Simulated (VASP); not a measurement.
# Li3H3N2 (Pm) in VASP: notebook

Li3H3N2 is run at these levels: LDA; tasks: single point.

Program: VASP 6.6.1. These are calculated values, not measurements. Logs are shortened: lines on timing, memory, paths and dates and some standing lists are left out, and cuts for length are marked.

**1. The cell of the first run**

Symmetry: Pm, No. 6, monoclinic system. Conventional cell: a = 3.729 Å, b = 3.460 Å, c = 5.143 Å, α = 90.00°, β = 91.83°, γ = 90.00°. Li (site symmetry m) has 4 N at 2.11 to 2.24 Å and 6 Li at 2.36 to 2.91 Å and 6 H at 2.48 to 2.83 Å within 3.0 Å. Within 2.6 Å of Li (site symmetry m) lie 4 N at 1.95 to 2.31 Å and 3 H at 2.09 to 2.31 Å and 4 Li at 2.55 to 2.60 Å. Within 3.2 Å of Li (site symmetry m) lie 8 H at 2.09 to 3.11 Å and 4 N at 2.10 to 2.97 Å and 4 Li at 2.36 to 2.91 Å. Within 1.4 Å of H (site symmetry 1) lie 1 N at 1.03 Å. Within 1.4 Å of H (site symmetry m) lie 1 N at 1.04 Å. Within 1.4 Å of N (site symmetry m) lie 2 H at 1.03 Å. Within 1.4 Å of N (site symmetry m) lie 1 H at 1.04 Å.

**2. Single point, LDA**

File INCAR:

```
  PREC = Accurate
  ENCUT = 1330
  EDIFF = 1E-6
  ISMEAR = 0
  SIGMA = 0.01
  LREAL = False
  LASPH = True
  NELM = 120
  ALGO = Normal
  ISIF = 2
  LWAVE = False
  LCHARG = False
  GGA = CA
  NBANDS = 21
  GGA_COMPAT = False
```

File KPOINTS:

```
Automatic mesh
0
Gamma
  5 5 4
```

File POSCAR:

```
Li3H3N2
1.0
    3.7294630000      0.0000000000      0.0000000000
    0.0000000000      3.4604790000      0.0000000000
   -0.1639040000      0.0000000000      5.1408490000
Li H N
3 3 2
Direct
    0.4582370000      0.0000000000      0.7612630000
    0.9625990000      0.5000000000      0.6834380000
    0.6087300000      0.0000000000      0.3197080000
    0.0391780000      0.2292790000      0.0928740000
    0.3014230000      0.5000000000      0.3672380000
    0.0391780000      0.7707210000      0.0928740000
    0.9492690000      0.0000000000      0.9796920000
    0.4793860000      0.5000000000      0.5269140000
```

Potentials or basis: VASP PAW LDA potentials, release 64 (Li_sv, H_h, N_h).

Launch:

```bash
$ cat potpaw_LDA.64/Li_sv/POTCAR potpaw_LDA.64/H_h/POTCAR potpaw_LDA.64/N_h/POTCAR > POTCAR
$ mpirun -np 1 vasp_std > vasp.out
```

OUTCAR:

```text
PREC = Accurate
   ENCUT = 1330
   EDIFF = 1E-6
   ISMEAR = 0
   LREAL = False
   LASPH = True
   NELM = 120
   ISIF = 2
   GGA = CA

 ion  position               nearest neighbor table
   1  0.458  0.000  0.761-   3 2.36   2 2.55   2 2.55   2 2.60   2 2.60
   2  0.963  0.500  0.683-   8 1.95   1 2.55   1 2.55   1 2.60   1 2.60
   3  0.609  0.000  0.320-   1 2.36
   4  0.039  0.229  0.093-   7 1.03
   5  0.301  0.500  0.367-   8 1.04
   6  0.039  0.771  0.093-   7 1.03
   7  0.949  0.000  0.980-   4 1.03   6 1.03
   8  0.479  0.500  0.527-   5 1.04   2 1.95

  LATTYP: Found a simple monoclinic cell.
 ALAT       =     3.7294630000
 B/A-ratio  =     0.9278759435
 C/A-ratio  =     1.3791425696
 COS(beta)  =    -0.0318664794

  Lattice vectors:

 A1 = (   3.7294630000,   0.0000000000,   0.0000000000)
 A2 = (   0.0000000000,   3.4604790000,   0.0000000000)
 A3 = (  -0.1639040000,   0.0000000000,   5.1408490000)

Analysis of symmetry for initial positions (statically):
=====================================================================
 Subroutine PRICEL returns:
 Original cell was already a primitive cell.

 Routine SETGRP: Setting up the symmetry group for a
 simple monoclinic supercell.

 Subroutine GETGRP returns: Found  2 space group operations
 (whereof  2 operations were pure point group operations)
 out of a pool of  4 trial point group operations.

The static configuration has the point symmetry C_1h.

Analysis of symmetry for dynamics (positions and initial velocities):
=====================================================================
 Subroutine PRICEL returns:
 Original cell was already a primitive cell.

 Routine SETGRP: Setting up the symmetry group for a
 simple monoclinic supercell.

 Subroutine GETGRP returns: Found  2 space group operations
 (whereof  2 operations were pure point group operations)
 out of a pool of  4 trial point group operations.

The dynamic configuration has the point symmetry C_1h.

 Subroutine INISYM returns: Found  2 space group operations
 (whereof  2 operations are pure point group operations),
 and found     1 'primitive' translations

[... 100 lines left out ...]
   ISPIN  =      1    spin polarized calculation?
   LNONCOLLINEAR =      F non collinear calculations
   LSORBIT =      F    spin-orbit coupling
   LASPH  =      T    aspherical Exc in radial PAW
   ENCUT  = 1330.0 eV  97.75 Ry    9.89 a.u.  11.09 10.29 15.29*2*pi/ulx,y,z
   NELM   =    120;   NELMIN=  2; NELMDL= -5     # of ELM steps
   EDIFF  = 0.1E-05   stopping-criterion for ELM
   LREAL  =      F    real-space projection
[... 7 lines left out ...]
   TEBEG  =    0.0;   TEEND  =   0.0 temperature during run
   PSTRESS=    0.0 pullay stress
   NELECT =      22.0000    total number of electrons
   NUPDOWN=      -1.0000    fix difference up-down
   EMIN   =  10.00;   EMAX   =-10.00  energy-range for DOS
   EFERMI =   0.00;   METHOD = LEGACY
   ISMEAR =     0;   SIGMA  =   0.01  broadening in eV -4-tet -1-fermi 0-gaus
   EFERMI_NEDOS =   21; number of points for ismear=-14 and -15
   IALGO  =     38    algorithm
   IMIX   =      4    mixing-type and parameters
     AMIX     =   0.40;   BMIX     =  1.00
     AMIX_MAG =   1.60;   BMIX_MAG =  1.00
  volume/ion in A,a.u.               =       8.29        55.97
  Fermi-wavevector in a.u.,A,eV,Ry     =   1.133122  2.141290 17.469405  1.283965
  Thomas-Fermi vector in A             =   2.269824
   LORBIT       =      0    0 simple, 1 ext, 2 COOP (PROOUT), +10 PAW based schemes
   GGA     = CA    functional components
   LHFCALC =     F    Hartree Fock is set to
   AEXX    =    0.0000 exact exchange contribution
   IVDW    =     0    specifies the selected vdW correction
   LEPSILON=     F    determine dielectric tensor
   LRPA    =     F    only Hartree local field effects (RPA)
 non-spin polarized calculation
 Gauss-broadening in eV      SIGMA  =   0.01
  energy-cutoff  :     1330.00
  volume of cell :       66.35
 maximum number of plane-waves:      7337
 NGX is ok and might be reduce to    48

 number of electron      22.0000002 magnetization

 Free energy of the ion-electron system (eV)
  ---------------------------------------------------
  ext. energy  EPLUGINS =         0.00000000
  ---------------------------------------------------
  free energy    TOTEN  =       -39.20860574 eV

  energy without entropy =      -39.20860574  energy(sigma->0) =      -39.20860574

 E-fermi :   1.2685     XC(G=0):  -9.1598

 val. band max:        1.1806712987   @ k =   0.4000   0.0000   0.5000
 cond. band min:       3.0681955891   @ k =   0.0000   0.0000   0.0000
 fundamental gap:      1.8875242904
 Fermi energy:         1.2685406778

 k-point     1 :       0.0000    0.0000    0.0000
  band No.  band energies     occupation
      1     -42.2038      2.00000
      2     -42.0338      2.00000
      3     -41.4639      2.00000
      4     -14.7653      2.00000
      5     -11.9211      2.00000
      6      -4.7821      2.00000
[... 565 lines left out ...]
     20      12.4886      0.00000
     21      13.8039      0.00000

 [... further k-points ...]

------------------------ aborting loop because EDIFF is reached ----------------------------------------

  FORCE on cell =-STRESS in cart. coord.  units (eV):
  Direction    XX          YY          ZZ          XY          YZ          ZX
  --------------------------------------------------------------------------------------
  -------------------------------------------------------------------------------------
  Total       -1.8622143     -1.8519543     -1.6453985      0.0000000      0.0000000      0.1915266
  in kB      -44.9699971    -44.7222318    -39.7341855      0.0000000      0.0000000      4.6251135
  external PRESSURE =     -43.1421381 kB  Pullay stress =       0.0000000 kB

 VOLUME and BASIS-vectors are now :
 -----------------------------------------------------------------------------
  energy-cutoff  :     1330.00
  volume of cell :       66.35
      direct lattice vectors                 reciprocal lattice vectors
     3.729463000  0.000000000  0.000000000     0.268135118  0.000000000  0.008548864
     0.000000000  3.460479000  0.000000000     0.000000000  0.288977335  0.000000000
    -0.163904000  0.000000000  5.140849000     0.000000000  0.000000000  0.194520399

 POSITION                                       TOTAL-FORCE (eV/Angst)
 -----------------------------------------------------------------------------------
      1.58420      0.00000      3.91354         0.053966      0.000000     -0.022312
      3.47796      1.73024      3.51345        -0.056087      0.000000     -0.051941
      2.21783      0.00000      1.64357        -0.012665      0.000000      0.100832
      0.13089      0.79342      0.47745         0.005497      0.156587     -0.017269
      1.06395      1.73024      1.88792        -0.052713      0.000000     -0.051350
      0.13089      2.66706      0.47745         0.005497     -0.156587     -0.017269
      3.37969      0.00000      5.03645        -0.119948      0.000000     -0.129193
      1.70149      1.73024      2.70879         0.176454      0.000000      0.188502
 -----------------------------------------------------------------------------------
    total drift:                               -0.001187      0.000000     -0.001742

  FREE ENERGIE OF THE ION-ELECTRON SYSTEM (eV)
  ---------------------------------------------------
  free  energy   TOTEN  =       -39.2086057450 eV

  energy  without entropy=      -39.2086057450  energy(sigma->0) =      -39.20860574
```

OSZICAR:

```text
N       E                     dE             d eps       ncg     rms          rms(c)
DAV:   1     0.178790418115E+03    0.17879E+03   -0.16023E+04  1386   0.202E+03
DAV:   2    -0.180548738441E+02   -0.19685E+03   -0.18555E+03  1743   0.403E+02
DAV:   3    -0.416193609435E+02   -0.23564E+02   -0.23265E+02  1742   0.103E+02
DAV:   4    -0.455172979393E+02   -0.38979E+01   -0.38806E+01  2719   0.296E+01
DAV:   5    -0.455546920901E+02   -0.37394E-01   -0.37393E-01  1902   0.440E+00    0.124E+01
DAV:   6    -0.395400859415E+02    0.60146E+01   -0.19849E+01  1647   0.198E+01    0.420E+00
DAV:   7    -0.393847547787E+02    0.15533E+00   -0.12966E+00  1779   0.670E+00    0.283E+00
DAV:   8    -0.392233298346E+02    0.16142E+00   -0.47421E-01  1761   0.445E+00    0.878E-01
DAV:   9    -0.392084296735E+02    0.14900E-01   -0.60486E-02  1870   0.136E+00    0.258E-01
DAV:  10    -0.392089196611E+02   -0.48999E-03   -0.90303E-03  1736   0.568E-01    0.118E-01
DAV:  11    -0.392086714646E+02    0.24820E-03   -0.88084E-04  1956   0.173E-01    0.716E-02
DAV:  12    -0.392086073531E+02    0.64111E-04   -0.26890E-04  1895   0.998E-02    0.189E-02
DAV:  13    -0.392086061570E+02    0.11961E-05   -0.21106E-05  1871   0.298E-02    0.856E-03
DAV:  14    -0.392086057450E+02    0.41204E-06   -0.29764E-06  1948   0.115E-02
   1 F= -.39208606E+02 E0= -.39208606E+02  d E =-.331506E-37
```

stdout:

```text
POSCAR found type information on POSCAR LiH N
 POSCAR found :  3 types and       8 ions
 scaLAPACK will be used
 LDA part: xc-table for (Slater(with rela. corr.)+CA(PZ))
 , standard interpolation
 POSCAR, INCAR and KPOINTS ok, starting setup
 FFT: planning ... GRIDC
 FFT: planning ... GRID_SOFT
 FFT: planning ... GRID
 WAVECAR not read
 entering main loop
```

It took 1.9 min on 1 thread of Intel Xeon 6975P-C (Granite Rapids), shared host; peak memory 0.37 GiB.

Results:

| Item | Value |
| --- | --- |
| Free energy | -39.2086 eV |
| Pressure | -4.3 GPa |
| Largest force | 0.258 eV/Å |
| Band gap on the k mesh | 1.89 eV (least direct gap 2.00 eV) |

Forces on the atoms (eV/Å):
```
Li   0.054  0.000 -0.022
Li  -0.056  0.000 -0.052
Li  -0.013  0.000  0.101
H    0.005  0.157 -0.017
H   -0.053  0.000 -0.051
H    0.005 -0.157 -0.017
N   -0.120  0.000 -0.129
N    0.176  0.000  0.189
```

Levels at points of the mesh, in eV from the valence-band top:
| k point | band 9 | band 10 | band 11 | band 12 | band 13 | band 14 |
| --- | --- | --- | --- | --- | --- | --- |
| (0.00, 0.00, 0.00) | -1.82 | -0.17 | -0.11 | 1.89 | 3.79 | 7.11 |
| (0.00, 0.00, 0.50) | -1.71 | -0.59 | -0.25 | 3.02 | 4.90 | 6.64 |

Caveat: the cell stands under tension. A k mesh can miss the band edges.

**3. Single point, LDA**

File INCAR:

```
SYSTEM = Li3H3N2
PREC     = Accurate       ! precision mode
ENCUT    = 1330           ! plane-wave cutoff, eV
EDIFF    = 1E-6           ! SCF threshold, eV
ISMEAR   = 0              ! smearing method
SIGMA    = 0.01           ! smearing width, eV
LREAL    = .False.        ! projectors in reciprocal space
LASPH    = .True.         ! aspherical terms in the spheres
NELM     = 120            ! most SCF steps
ALGO     = Normal         ! electronic algorithm
ISIF     = 2              ! what is computed and relaxed
LWAVE    = .False.        ! write WAVECAR
LCHARG   = .False.        ! write CHGCAR
NBANDS   = 21             ! bands
GGA_COMPAT= .False.
```

File KPOINTS:

```
regular mesh
0
Gamma
  5 5 4
  0 0 0
```

POSCAR is that of step 2.

Potentials or basis: VASP PAW LDA potentials, release 64 (Li_sv, H_h, N_h).

Launch:

```bash
$ cat potpaw_LDA.64/Li_sv/POTCAR potpaw_LDA.64/H_h/POTCAR potpaw_LDA.64/N_h/POTCAR > POTCAR
$ mpirun -np 1 vasp_std > vasp.out
```

OUTCAR:

```text
SYSTEM = Li3H3N2
   PREC = Accurate
   ENCUT = 1330
   EDIFF = 1E-6
   ISMEAR = 0
   LREAL = .False.
   LASPH = .True.
   NELM = 120
   ISIF = 2

 ion  position               nearest neighbor table
   1  0.458  0.000  0.761-   3 2.36   2 2.55   2 2.55   2 2.60   2 2.60
   2  0.963  0.500  0.683-   8 1.95   1 2.55   1 2.55   1 2.60   1 2.60
   3  0.609  0.000  0.320-   1 2.36
   4  0.039  0.229  0.093-   7 1.03
   5  0.301  0.500  0.367-   8 1.04
   6  0.039  0.771  0.093-   7 1.03
   7  0.949  0.000  0.980-   4 1.03   6 1.03
   8  0.479  0.500  0.527-   5 1.04   2 1.95

  LATTYP: Found a simple monoclinic cell.
 ALAT       =     3.7294630000
 B/A-ratio  =     0.9278759435
 C/A-ratio  =     1.3791425696
 COS(beta)  =    -0.0318664794

  Lattice vectors:

 A1 = (   3.7294630000,   0.0000000000,   0.0000000000)
 A2 = (   0.0000000000,   3.4604790000,   0.0000000000)
 A3 = (  -0.1639040000,   0.0000000000,   5.1408490000)

Analysis of symmetry for initial positions (statically):
=====================================================================
 Subroutine PRICEL returns:
 Original cell was already a primitive cell.

 Routine SETGRP: Setting up the symmetry group for a
 simple monoclinic supercell.

 Subroutine GETGRP returns: Found  2 space group operations
 (whereof  2 operations were pure point group operations)
 out of a pool of  4 trial point group operations.

The static configuration has the point symmetry C_1h.

Analysis of symmetry for dynamics (positions and initial velocities):
=====================================================================
 Subroutine PRICEL returns:
 Original cell was already a primitive cell.

 Routine SETGRP: Setting up the symmetry group for a
[... 139 lines left out ...]
  volume/ion in A,a.u.               =       8.29        55.97
  Fermi-wavevector in a.u.,A,eV,Ry     =   1.133122  2.141290 17.469405  1.283965
  Thomas-Fermi vector in A             =   2.269824
   LORBIT       =      0    0 simple, 1 ext, 2 COOP (PROOUT), +10 PAW based schemes
   GGA     = CA    functional components
   LHFCALC =     F    Hartree Fock is set to
   AEXX    =    0.0000 exact exchange contribution
   IVDW    =     0    specifies the selected vdW correction
   LEPSILON=     F    determine dielectric tensor
   LRPA    =     F    only Hartree local field effects (RPA)
 non-spin polarized calculation
 Gauss-broadening in eV      SIGMA  =   0.01
  energy-cutoff  :     1330.00
  volume of cell :       66.35
 maximum number of plane-waves:      7337
 NGX is ok and might be reduce to    48

 number of electron      22.0000002 magnetization

 Free energy of the ion-electron system (eV)
  ---------------------------------------------------
  ext. energy  EPLUGINS =         0.00000000
  ---------------------------------------------------
  free energy    TOTEN  =       -39.20860574 eV

  energy without entropy =      -39.20860574  energy(sigma->0) =      -39.20860574

 E-fermi :   1.2685     XC(G=0):  -9.1598

 val. band max:        1.1806712987   @ k =   0.4000   0.0000   0.5000
 cond. band min:       3.0681955891   @ k =   0.0000   0.0000   0.0000
 fundamental gap:      1.8875242903
 Fermi energy:         1.2685406778

 k-point     1 :       0.0000    0.0000    0.0000
  band No.  band energies     occupation
      1     -42.2038      2.00000
      2     -42.0338      2.00000
      3     -41.4639      2.00000
      4     -14.7653      2.00000
      5     -11.9211      2.00000
      6      -4.7821      2.00000
[... 565 lines left out ...]
     20      12.4886      0.00000
     21      13.8039      0.00000

 [... further k-points ...]

------------------------ aborting loop because EDIFF is reached ----------------------------------------

  FORCE on cell =-STRESS in cart. coord.  units (eV):
  Direction    XX          YY          ZZ          XY          YZ          ZX
  --------------------------------------------------------------------------------------
  -------------------------------------------------------------------------------------
  Total       -1.8622143     -1.8519543     -1.6453985      0.0000000      0.0000000      0.1915267
  in kB      -44.9699971    -44.7222319    -39.7341853      0.0000000      0.0000000      4.6251139
  external PRESSURE =     -43.1421381 kB  Pullay stress =       0.0000000 kB

 VOLUME and BASIS-vectors are now :
 -----------------------------------------------------------------------------
  energy-cutoff  :     1330.00
  volume of cell :       66.35
      direct lattice vectors                 reciprocal lattice vectors
     3.729463000  0.000000000  0.000000000     0.268135118  0.000000000  0.008548864
     0.000000000  3.460479000  0.000000000     0.000000000  0.288977335  0.000000000
    -0.163904000  0.000000000  5.140849000     0.000000000  0.000000000  0.194520399

 POSITION                                       TOTAL-FORCE (eV/Angst)
 -----------------------------------------------------------------------------------
      1.58420      0.00000      3.91354         0.053966      0.000000     -0.022312
      3.47796      1.73024      3.51345        -0.056087      0.000000     -0.051941
      2.21783      0.00000      1.64357        -0.012665      0.000000      0.100832
      0.13089      0.79342      0.47745         0.005497      0.156587     -0.017269
      1.06395      1.73024      1.88792        -0.052713      0.000000     -0.051350
      0.13089      2.66706      0.47745         0.005497     -0.156587     -0.017269
      3.37969      0.00000      5.03645        -0.119948      0.000000     -0.129193
      1.70149      1.73024      2.70879         0.176454      0.000000      0.188502
 -----------------------------------------------------------------------------------
    total drift:                               -0.001187      0.000000     -0.001742

  FREE ENERGIE OF THE ION-ELECTRON SYSTEM (eV)
  ---------------------------------------------------
  free  energy   TOTEN  =       -39.2086057450 eV

  energy  without entropy=      -39.2086057450  energy(sigma->0) =      -39.20860574
```

OSZICAR:

```text
N       E                     dE             d eps       ncg     rms          rms(c)
DAV:   1     0.178790418115E+03    0.17879E+03   -0.16023E+04  1386   0.202E+03
DAV:   2    -0.180548738441E+02   -0.19685E+03   -0.18555E+03  1743   0.403E+02
DAV:   3    -0.416193609434E+02   -0.23564E+02   -0.23265E+02  1742   0.103E+02
DAV:   4    -0.455172979394E+02   -0.38979E+01   -0.38806E+01  2719   0.296E+01
DAV:   5    -0.455546920900E+02   -0.37394E-01   -0.37393E-01  1902   0.440E+00    0.124E+01
DAV:   6    -0.395400859415E+02    0.60146E+01   -0.19849E+01  1647   0.198E+01    0.420E+00
DAV:   7    -0.393847547788E+02    0.15533E+00   -0.12966E+00  1779   0.670E+00    0.283E+00
DAV:   8    -0.392233298346E+02    0.16142E+00   -0.47421E-01  1761   0.445E+00    0.878E-01
DAV:   9    -0.392084296735E+02    0.14900E-01   -0.60486E-02  1870   0.136E+00    0.258E-01
DAV:  10    -0.392089196612E+02   -0.48999E-03   -0.90303E-03  1736   0.568E-01    0.118E-01
DAV:  11    -0.392086714647E+02    0.24820E-03   -0.88084E-04  1956   0.173E-01    0.716E-02
DAV:  12    -0.392086073532E+02    0.64111E-04   -0.26890E-04  1895   0.998E-02    0.189E-02
DAV:  13    -0.392086061570E+02    0.11962E-05   -0.21106E-05  1871   0.298E-02    0.856E-03
DAV:  14    -0.392086057450E+02    0.41207E-06   -0.29764E-06  1948   0.115E-02
   1 F= -.39208606E+02 E0= -.39208606E+02  d E =-.331506E-37
```

stdout:

```text
POSCAR found type information on POSCAR LiH N
 POSCAR found :  3 types and       8 ions
 scaLAPACK will be used
 LDA part: xc-table for (Slater(with rela. corr.)+CA(PZ))
 , standard interpolation
 POSCAR, INCAR and KPOINTS ok, starting setup
 FFT: planning ... GRIDC
 FFT: planning ... GRID_SOFT
 FFT: planning ... GRID
 WAVECAR not read
 entering main loop
```

Wall time 2 min (1 thread of AMD EPYC 9R45 (Zen 5), shared host); peak memory 0.34 GiB.

Results:

```
Free energy            : -39.2086 eV
Pressure               : -4.3 GPa
Largest force          : 0.258 eV/Å
Band gap on the k mesh : 1.89 eV (least direct gap 2.00 eV)
```

Forces on the atoms (eV/Å):
```
Li   0.054  0.000 -0.022
Li  -0.056  0.000 -0.052
Li  -0.013  0.000  0.101
H    0.005  0.157 -0.017
H   -0.053  0.000 -0.051
H    0.005 -0.157 -0.017
N   -0.120  0.000 -0.129
N    0.176  0.000  0.189
```

Stress tensor (GPa, compression positive):
```
-4.50  0.00  0.46
 0.00 -4.47  0.00
 0.46  0.00 -3.97
```

Levels at points of the mesh, in eV from the valence-band top:
| k point | band 9 | band 10 | band 11 | band 12 | band 13 | band 14 |
| --- | --- | --- | --- | --- | --- | --- |
| (0.00, 0.00, 0.00) | -1.82 | -0.17 | -0.11 | 1.89 | 3.79 | 7.11 |
| (0.00, 0.00, 0.50) | -1.71 | -0.59 | -0.25 | 3.02 | 4.90 | 6.64 |

Caveat: the cell stands under tension.
